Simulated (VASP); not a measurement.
# Li14TiNb16O48 (a cell with a defect) in VASP: single point with PBE

Aim: the single point of Li14TiNb16O48 (a cell with a defect) with PBE.

Everything below comes from runs of VASP 6.6.1. Logs are shortened: lines on timing, memory, paths and dates and some standing lists are left out, and cuts for length are marked.

### Step 1. The cell of the first run

The cell holds a defect, 79 atoms: a = 11.101 Å, b = 11.101 Å, c = 11.101 Å, α = 55.75°, β = 55.75°, γ = 55.75°.

### Step 2. Single point, PBE

Input file INCAR:

```
SYSTEM = Li14TiNb16O48
ALGO = Normal
EDIFF = 1E-6
ENCUT = 650
GGA = PE
GGA_COMPAT = .FALSE.
ISIF = 2
ISMEAR = -1
LASPH = .TRUE.
LCHARG = .TRUE.
LELF = .TRUE.
LREAL = Auto
LVHAR = .TRUE.
LWAVE = .FALSE.
NBANDS = 320
NELECT = 548.0
NELM = 120
PREC = Accurate
SIGMA = 0.01
```

Input file KPOINTS:

```
k-points
0
G
  1 1 1
  0 0 0
```

Input file POSCAR:

```
Li14TiNb16O48
1.0
    5.1899002700      2.9963903200      9.3444465000
   -5.1899002700      2.9963903200      9.3444465000
    0.0000000000     -5.9927806400      9.3444465000
Li Nb O Ti
14 16 48 1
Direct
    0.3459879295      0.3507213538      0.3740475561
    0.1188664798      0.1124214619      0.1006592742
    0.1148258282      0.1259306658      0.5915146309
    0.3630481277      0.8701707819      0.3375762146
    0.1034639928      0.6072181815      0.1154728045
    0.3651714896      0.8675375977      0.8632018903
    0.1041291357      0.6055697925      0.6134980102
    0.8649120075      0.3605697536      0.3553571896
    0.6003019874      0.0913860425      0.1199835870
    0.8712310954      0.3664339194      0.8557520753
    0.6036853903      0.1088749187      0.6101633001
    0.8583553718      0.8481495880      0.3630626705
    0.6184393864      0.6240312086      0.1119545173
    0.8518951797      0.8477556011      0.8695968466
    0.4978876451      0.4970267423      0.4953408139
    0.2505362388      0.2476905193      0.2478385118
    0.4945576166      0.5051963567      1.0272218353
    0.2500330089      0.2495767381      0.7467703356
    0.5077360311      0.9974477535      0.4931045035
    0.2439999739      0.7509573070      0.2567918730
    0.4974286359      1.0069093316      0.9916775001
    0.2306000788      0.7841627390      0.7503596001
    0.9908389155      0.4996683983      0.5027298458
    0.7567951895      0.2425945573      0.2532410002
    1.0028305642      0.4953815068      0.9981526950
    0.7715353133      0.2324914291      0.7481553692
    0.9963637427      0.9996942499      0.4966246933
    0.7498159736      0.7391570019      0.2521377473
    0.9929502711      1.0025252143      1.0099469331
    0.7481851821      0.7464778275      0.7510306224
    0.1394481298      0.3248516925      0.4388366021
    0.3202670824      0.4478178956      0.1415321941
    0.4432982579      0.1414801268      0.3215679677
    0.1964512692      0.0692640468      0.3885920311
    0.3972449376      0.1927238592      0.0700891317
    0.0745172559      0.3886936206      0.1895201334
    0.1366981574      0.3213381216      0.9398093825
    0.3191160411      0.4483765211      0.6264092596
    0.4465299232      0.1351374271      0.8145338051
    0.1938746221      0.0716691909      0.8876974197
    0.3913893509      0.1912460060      0.5699425941
    0.0719085304      0.3905753475      0.6885256549
    0.1426965560      0.8200186272      0.4422800725
    0.3213647721      0.9494922564      0.1356142911
    0.4426063509      0.6478469036      0.3175254845
    0.1961040850      0.5737855235      0.3823316600
    0.3913543148      0.7006155562      0.0675884828
    0.0682374601      0.8931810577      0.1934059012
    0.1343417219      0.8233121864      0.9445990502
    0.3153421814      0.9471298515      0.6343292383
    0.4376134379      0.6447621198      0.8304189562
    0.2221262085      0.5613076779      0.8914669224
    0.4005262996      0.6590732716      0.6117368745
    0.0597934988      0.8904092671      0.6951014262
    0.6378033357      0.3182027820      0.4396257156
    0.8233799564      0.4444094757      0.1341817815
    0.9466705620      0.1419425744      0.3133131307
    0.6981990646      0.0674688329      0.3865013615
    0.8865742211      0.1993016697      0.0660918581
    0.5702843319      0.3847840429      0.1979075665
    0.5994530435      0.3535284720      0.9187582392
    0.8229248656      0.4369600309      0.6380698941
    0.9413048517      0.1444949354      0.8211725520
    0.7009980834      0.0664930200      0.8882671055
    0.8970307216      0.1919934743      0.5628246321
    0.5832646592      0.3683503175      0.6834875412
    0.6419125625      0.8295755135      0.4308767135
    0.8186569879      0.9510797638      0.1340170982
    0.9404413385      0.6447443269      0.3203918345
    0.6977330218      0.5636368034      0.3770443922
    0.8990906756      0.6915574006      0.0678921059
    0.5747845527      0.8854953402      0.1918324071
    0.6427885962      0.8240539291      0.9382291930
    0.8204514243      0.9471359395      0.6299714429
    0.9475970373      0.6418204486      0.8194740412
    0.6985545061      0.5651904791      0.8921448259
    0.8917051066      0.6916245759      0.5719796769
    0.5718940812      0.8861852844      0.6922529200
    0.4429575143      0.4840103263      0.8127421572
```

Potentials or basis: VASP PAW PBE potentials, release 64 (Li_sv, Nb_sv, O, Ti_sv).

Started as:

```sh
cat potpaw_PBE.64/Li_sv/POTCAR potpaw_PBE.64/Nb_sv/POTCAR potpaw_PBE.64/O/POTCAR potpaw_PBE.64/Ti_sv/POTCAR > POTCAR
mpirun -np 1 vasp_gam > vasp.out
```

OUTCAR:

```text
SYSTEM = Li14TiNb16O48
   EDIFF = 1E-6
   ENCUT = 650
   GGA = PE
   ISIF = 2
   ISMEAR = -1
   LASPH = .TRUE.
   LREAL = Auto
   NELECT = 548.0
   NELM = 120
   PREC = Accurate

 ion  position               nearest neighbor table
   1  0.346  0.351  0.374-  41 2.00  46 2.09  31 2.12  33 2.21  60 2.22
   2  0.119  0.112  0.101-  37 2.02  44 2.02  57 2.10  40 2.25
   3  0.115  0.126  0.592-  31 1.94  50 2.07  63 2.21  34 2.22  65 2.26
   4  0.363  0.870  0.338-  72 2.01  34 2.06  44 2.12  45 2.21
   5  0.103  0.607  0.115-  69 2.05  32 2.10  49 2.13  71 2.17  36 2.24  52 2.27
   6  0.365  0.868  0.863-  47 2.02  40 2.02  78 2.02
   7  0.104  0.606  0.613-  38 2.04  75 2.05  43 2.14  77 2.21  42 2.21
   8  0.865  0.361  0.355-  70 2.00  36 2.06  65 2.06
   9  0.600  0.091  0.120-  68 2.06  33 2.07  72 2.09  35 2.12  64 2.27
  10  0.871  0.366  0.856-  42 1.98  76 2.02  59 2.03
  11  0.604  0.109  0.610-  39 2.00  74 2.09  55 2.09  41 2.21  78 2.27
  12  0.858  0.848  0.363-  77 2.06  58 2.12  48 2.13  69 2.13  67 2.17
  13  0.618  0.624  0.112-  73 2.00  45 2.04  56 2.05
  14  0.852  0.848  0.870-  71 2.03  64 2.08  54 2.11  73 2.12  75 2.17
  15  0.498  0.497  0.495-  38 1.85  45 1.89  55 1.89  66 2.16  70 2.16  53 2.22
  16  0.251  0.248  0.248-  34 1.88  36 1.88  35 1.88  31 2.16  33 2.16  32 2.21
  17  0.495  0.505  0.027-  32 1.86  60 1.94  47 1.98  61 2.03  51 2.05  76 2.14  79 2.89
[... 29 lines left out ...]
  47  0.391  0.701  0.068-  20 1.96  17 1.98   6 2.02
  48  0.068  0.893  0.193-  20 1.90  29 2.08  12 2.13
  49  0.134  0.823  0.945-  29 1.94  22 1.98   5 2.13
  50  0.315  0.947  0.634-  22 1.94  19 1.98   3 2.07
  51  0.438  0.645  0.830-  79 1.87  17 2.05  22 2.28
  52  0.222  0.561  0.891-  79 1.89  22 2.08   5 2.27  25 2.38
  53  0.401  0.659  0.612-  22 2.01  79 2.06  15 2.22
  54  0.060  0.890  0.695-  22 1.83  14 2.11  27 2.14
  55  0.638  0.318  0.440-  15 1.89  11 2.09  24 2.09
  56  0.823  0.444  0.134-  25 1.87  13 2.05  24 2.18
  57  0.947  0.142  0.313-  27 1.90  24 2.06   2 2.10
  58  0.698  0.067  0.387-  24 1.87  19 2.11  12 2.12
  59  0.887  0.199  0.066-  24 1.90  10 2.03  29 2.09
  60  0.570  0.385  0.198-  17 1.94  24 1.95   1 2.22
  61  0.599  0.354  0.919-  79 2.01  17 2.03  26 2.22
  62  0.823  0.437  0.638-  23 1.83  26 2.13
  63  0.941  0.144  0.821-  29 1.95  26 1.98   3 2.21
  64  0.701  0.066  0.888-  26 1.86  14 2.08  21 2.18   9 2.27
  65  0.897  0.192  0.563-  26 1.87   8 2.06  27 2.13   3 2.26
  66  0.583  0.368  0.683-  79 1.85  26 2.02  15 2.16
  67  0.642  0.830  0.431-  19 1.83  28 2.14  12 2.17
  68  0.819  0.951  0.134-  29 1.82   9 2.06  28 2.29
  69  0.940  0.645  0.320-  23 1.90   5 2.05  12 2.13  28 2.14
  70  0.698  0.564  0.377-  28 1.84   8 2.00  15 2.16
  71  0.899  0.692  0.068-  28 1.90  14 2.03   5 2.17  25 2.18
  72  0.575  0.885  0.192-  28 1.88   4 2.01   9 2.09  21 2.23
  73  0.643  0.824  0.938-  21 1.91  13 2.00  14 2.12  30 2.14
  74  0.820  0.947  0.630-  27 1.84  11 2.09  30 2.20
  75  0.948  0.642  0.819-  25 1.89   7 2.05  14 2.17  30 2.20
  76  0.699  0.565  0.892-  30 1.88  10 2.02  17 2.14
  77  0.892  0.692  0.572-  30 1.89  12 2.06  23 2.14   7 2.21
  78  0.572  0.886  0.692-  30 1.88   6 2.02  19 2.15  11 2.27
  79  0.443  0.484  0.813-  66 1.85  51 1.87  52 1.89  61 2.01  53 2.06  22 2.75  17 2.89

  LATTYP: Found a trigonal (rhomboedric) cell.
 ALAT       =    11.1009954578
 COS(alpha) =     0.5628563531

  Lattice vectors:

 A1 = (   5.1899002700,   2.9963903200,   9.3444465000)
 A2 = (  -5.1899002700,   2.9963903200,   9.3444465000)
 A3 = (   0.0000000000,  -5.9927806400,   9.3444465000)

Analysis of symmetry for initial positions (statically):
=====================================================================
 Subroutine PRICEL returns:
 Original cell was already a primitive cell.

 Routine SETGRP: Setting up the symmetry group for a
 trigonal (rhombohedral) supercell.

 Subroutine GETGRP returns: Found  1 space group operations
 (whereof  1 operations were pure point group operations)
[... 212 lines left out ...]
     0.000000000 -0.111244964  0.035671811     0.000000000  0.000000000  1.000000000

  Length of vectors
     0.116824313  0.116824313  0.116824313

  Shift w.r.t. Gamma in fractional coordinates (k-lattice)
     0.000000000  0.000000000  0.000000000

 Subroutine IBZKPT returns following result:
 ===========================================

 Found      1 irreducible k-points:

 Following reciprocal coordinates:
            Coordinates               Weight
  0.000000  0.000000  0.000000      1.000000
   k-points           NKPTS =      1   k-points in BZ     NKDIM =      1   number of bands    NBANDS=    320
   number of dos      NEDOS =    301   number of ions     NIONS =     79
   total plane-waves  NPLWV = 884736
   dimension x,y,z NGX =    96 NGY =   96 NGZ =   96
   dimension x,y,z NGXF=   192 NGYF=  192 NGZF=  192
   ions per type =              14  16  48   1
   NGX,Y,Z   is equivalent  to a cutoff of  14.38, 14.38, 14.38 a.u.
   NGXF,Y,Z  is equivalent  to a cutoff of  28.75, 28.75, 28.75 a.u.
 SYSTEM =  Li14TiNb16O48
   PREC   = accura    normal or accurate (medium, high low for compatibility)
   ISTART =      0    job   : 0-new  1-cont  2-samecut
   ICHARG =      2    charge: 1-file 2-atom 10-const
   ISPIN  =      1    spin polarized calculation?
   LNONCOLLINEAR =      F non collinear calculations
   LSORBIT =      F    spin-orbit coupling
   LASPH  =      T    aspherical Exc in radial PAW
   ENCUT  =  650.0 eV  47.77 Ry    6.91 a.u.  23.08 23.08 23.08*2*pi/ulx,y,z
   NELM   =    120;   NELMIN=  2; NELMDL= -5     # of ELM steps
   EDIFF  = 0.1E-05   stopping-criterion for ELM
   LREAL  =      T    real-space projection
   EDIFFG = 0.1E-04   stopping-criterion for IOM
   NSW    =      0    number of steps for IOM
[... 5 lines left out ...]
   TEBEG  =    0.0;   TEEND  =   0.0 temperature during run
   PSTRESS=    0.0 pullay stress
   NELECT =     548.0000    total number of electrons
   NUPDOWN=      -1.0000    fix difference up-down
   EMIN   =  10.00;   EMAX   =-10.00  energy-range for DOS
   EFERMI =   0.00;   METHOD = LEGACY
   ISMEAR =    -1;   SIGMA  =   0.01  broadening in eV -4-tet -1-fermi 0-gaus
   EFERMI_NEDOS =   21; number of points for ismear=-14 and -15
   IALGO  =     38    algorithm
   IMIX   =      4    mixing-type and parameters
     AMIX     =   0.40;   BMIX     =  1.00
     AMIX_MAG =   1.60;   BMIX_MAG =  1.00
  volume/ion in A,a.u.               =      11.04        74.48
  Fermi-wavevector in a.u.,A,eV,Ry     =   1.402322  2.650003 26.755935  1.966506
  Thomas-Fermi vector in A             =   2.525095
   LORBIT       =      0    0 simple, 1 ext, 2 COOP (PROOUT), +10 PAW based schemes
   GGA     = PE    functional components
   LHFCALC =     F    Hartree Fock is set to
   AEXX    =    0.0000 exact exchange contribution
   IVDW    =     0    specifies the selected vdW correction
   LEPSILON=     F    determine dielectric tensor
   LRPA    =     F    only Hartree local field effects (RPA)
 non-spin polarized calculation
  energy-cutoff  :      650.00
  volume of cell :      871.89
 maximum number of plane-waves:     16415
 NGX is ok and might be reduce to    96
   NGX = 47   NGY = 47   NGZ = 47

 number of electron     548.0000006 magnetization

 Free energy of the ion-electron system (eV)
  ---------------------------------------------------
  ext. energy  EPLUGINS =         0.00000000
  ---------------------------------------------------
  free energy    TOTEN  =      -653.07609214 eV

  energy without entropy =     -653.07609214  energy(sigma->0) =     -653.07609214

 E-fermi :   3.8889     XC(G=0): -10.6418

 val. band max:        3.4879342768   @ k =   0.0000   0.0000   0.0000
 cond. band min:       6.3343311594   @ k =   0.0000   0.0000   0.0000
 fundamental gap:      2.8463968826
 Fermi energy:         3.8888995338

 k-point     1 :       0.0000    0.0000    0.0000
  band No.  band energies     occupation
      1     -52.6892      2.00000
      2     -51.1364      2.00000
      3     -51.1222      2.00000
      4     -51.1150      2.00000
      5     -51.0195      2.00000
      6     -50.9996      2.00000
[... 278 lines left out ...]
    285       7.2571      0.00000
    286       7.3009      0.00000
 [bands above 286 left out]

------------------------ aborting loop because EDIFF is reached ----------------------------------------

  FORCE on cell =-STRESS in cart. coord.  units (eV):
  Direction    XX          YY          ZZ          XY          YZ          ZX
  --------------------------------------------------------------------------------------
  -------------------------------------------------------------------------------------
  Total      -14.1253733    -12.3298136    -15.0013418     -2.5416355      0.0784393      1.0670523
  in kB      -25.9566288    -22.6571282    -27.5662988     -4.6704811      0.1441391      1.9608033
  external PRESSURE =     -25.3933520 kB  Pullay stress =       0.0000000 kB

 VOLUME and BASIS-vectors are now :
 -----------------------------------------------------------------------------
  energy-cutoff  :      650.00
  volume of cell :      871.89
      direct lattice vectors                 reciprocal lattice vectors
     5.189900270  2.996390320  9.344446500     0.096340965  0.055622482  0.035671811
    -5.189900270  2.996390320  9.344446500    -0.096340965  0.055622482  0.035671811
     0.000000000 -5.992780640  9.344446500     0.000000000 -0.111244964  0.035671811

 POSITION                                       TOTAL-FORCE (eV/Angst)
 -----------------------------------------------------------------------------------
     -0.02457     -0.15397     10.00563         0.015369      0.014116      0.005478
      0.03345      0.08980      3.10186         0.005661      0.011366     -0.012769
     -0.05763     -2.82342      7.77711        -0.014476     -0.002565      0.018952
     -2.63192      1.67218     14.67821        -0.018890      0.034227     -0.022702
     -2.61443      1.43748      7.71996        -0.013023      0.041587     -0.026315
     -2.60723     -1.47930     19.58513        -0.022613      0.014829     -0.025534
[... 71 lines left out ...]
     -1.63114      0.22045     20.09367         0.011272     -0.005649     -0.018874
     -0.21306     -2.09303     16.25663        -0.010703     -0.490762     -0.230722
 -----------------------------------------------------------------------------------
    total drift:                                0.004354     -0.002194      0.012958

  FREE ENERGIE OF THE ION-ELECTRON SYSTEM (eV)
  ---------------------------------------------------
  free  energy   TOTEN  =      -653.0760921449 eV

  energy  without entropy=     -653.0760921449  energy(sigma->0) =     -653.07609214
```

It took 55 min on 1 thread of Intel Xeon 8259CL, shared host; peak memory 1.7 GiB.

Results:

| Property | Result |
| --- | --- |
| Free energy | -653.0761 eV |
| Largest force | 0.542 eV/Å |

Forces in eV/Å, atoms in the order of the input:
```
Li   0.015  0.014  0.005
Li   0.006  0.011 -0.013
Li  -0.014 -0.003  0.019
Li  -0.019  0.034 -0.023
Li  -0.013  0.042 -0.026
Li  -0.023  0.015 -0.026
Li   0.008  0.002  0.011
Li  -0.026  0.005 -0.012
Li  -0.010  0.038  0.010
Li   0.018  0.030 -0.030
Li  -0.006  0.024  0.007
Li   0.001  0.012  0.002
Li   0.014 -0.005  0.052
Li  -0.002  0.006  0.012
Nb  -0.003  0.016  0.063
Nb  -0.028 -0.017  0.033
Nb  -0.007  0.021  0.073
Nb   0.006  0.017  0.041
Nb  -0.017  0.016  0.049
Nb  -0.016  0.032  0.049
Nb   0.034  0.011  0.040
Nb   0.023  0.097  0.013
Nb   0.028  0.062  0.063
Nb  -0.010  0.037  0.028
Nb   0.014  0.036  0.056
Nb  -0.042  0.052  0.038
Nb  -0.005  0.015  0.030
Nb  -0.015  0.010  0.053
Nb   0.036  0.047  0.006
Nb   0.005  0.014  0.020
O    0.029  0.052  0.010
O    0.019  0.024 -0.014
O    0.011  0.003 -0.014
O    0.010  0.010 -0.008
O   -0.044  0.053 -0.001
O    0.003 -0.036 -0.006
O    0.000  0.010 -0.005
O    0.019 -0.017  0.001
O   -0.009  0.009 -0.002
O   -0.011 -0.004  0.006
O    0.014 -0.005  0.002
O    0.018  0.031  0.020
O   -0.015  0.019 -0.017
O    0.013  0.009  0.008
O   -0.009 -0.011  0.011
O    0.018  0.001 -0.003
O    0.003  0.009 -0.016
O    0.025  0.014 -0.003
O    0.005  0.049 -0.027
O    0.009  0.012  0.009
O   -0.014 -0.033 -0.040
O   -0.168 -0.212 -0.098
O   -0.038 -0.180 -0.034
O   -0.014  0.030 -0.015
O   -0.009  0.021 -0.003
O    0.016 -0.012 -0.002
O   -0.002 -0.002 -0.015
O   -0.014 -0.004  0.001
O    0.014 -0.016 -0.026
O    0.000  0.006  0.002
O    0.018 -0.025 -0.005
O    0.143 -0.019  0.040
O    0.023 -0.023 -0.019
O   -0.012  0.010 -0.005
O    0.012  0.005 -0.010
O    0.050  0.059 -0.008
O    0.013  0.024 -0.007
O    0.017 -0.019 -0.009
O    0.000 -0.008 -0.014
O   -0.042 -0.026 -0.001
O   -0.020 -0.032 -0.015
O   -0.026  0.023  0.007
O   -0.012  0.016  0.001
O    0.005 -0.008 -0.023
O   -0.011 -0.006 -0.016
O   -0.001  0.000 -0.028
O    0.007  0.003 -0.003
O    0.011 -0.006 -0.019
Ti  -0.011 -0.491 -0.231
```

Caveat: the k points lie up to 0.73 Å⁻¹ apart; the cell carries a net charge on a neutralising background, which shifts energy and pressure; the cell is charged against a uniform background, so pressure and absolute levels hang on convention.
